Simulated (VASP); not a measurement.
Here is a VASP 6.6.1 calculation.

The input INCAR:

```
PREC     = Accurate       # precision mode
ENCUT    = 520            # plane-wave cutoff, eV
EDIFF    = 1E-6           # SCF threshold, eV
ISMEAR   = 0              # smearing method
SIGMA    = 0.1            # smearing width, eV
LREAL    = False          # projectors in reciprocal space
LASPH    = True           # aspherical terms in the spheres
NELM     = 60             # most SCF steps
ALGO     = Normal         # electronic algorithm
ISIF     = 2              # what is computed and relaxed
LWAVE    = False          # write WAVECAR
LCHARG   = False          # write CHGCAR
LDIPOL   = True         
IDIPOL   = 3            
DIPOL    = 0.5 0.5 0.295
GGA      = PE             # functional
NBANDS   = 22             # bands
```

The input KPOINTS:

```
regular mesh
0
Gamma
  18 18 1
```

File POSCAR:

```
BW2
1.0
    2.6916281442      0.0000000000      0.0000000000
    0.0000000000      2.6916281442      0.0000000000
    0.0000000000      0.0000000000     28.8195587200
B W
1 2
Direct
    0.5000000000      0.5000000000      0.2949385895
    0.0000000000      0.0000000000      0.2481137889
    0.0000000000      0.0000000000      0.3417633901
```

Potentials or basis: VASP PAW PBE potentials, release 64 (B, W_sv).

Command:

```console
$ cat potpaw_PBE.64/B/POTCAR potpaw_PBE.64/W_sv/POTCAR > POTCAR
$ mpirun -np 1 vasp_std > vasp.out
```

Q: Estimate the largest force.

A: 0.083 eV/Å.

Forces in eV/Å, atoms in the order of the input:
```
B    0.000  0.000  0.000
W    0.000  0.000 -0.083
W    0.000  0.000  0.083
```

The PBE single point behind this (3 atoms in its input) took 8.5 min of wall time on one MPI rank of Intel Xeon 6975P-C. The host was shared with other jobs, which can slow a run.
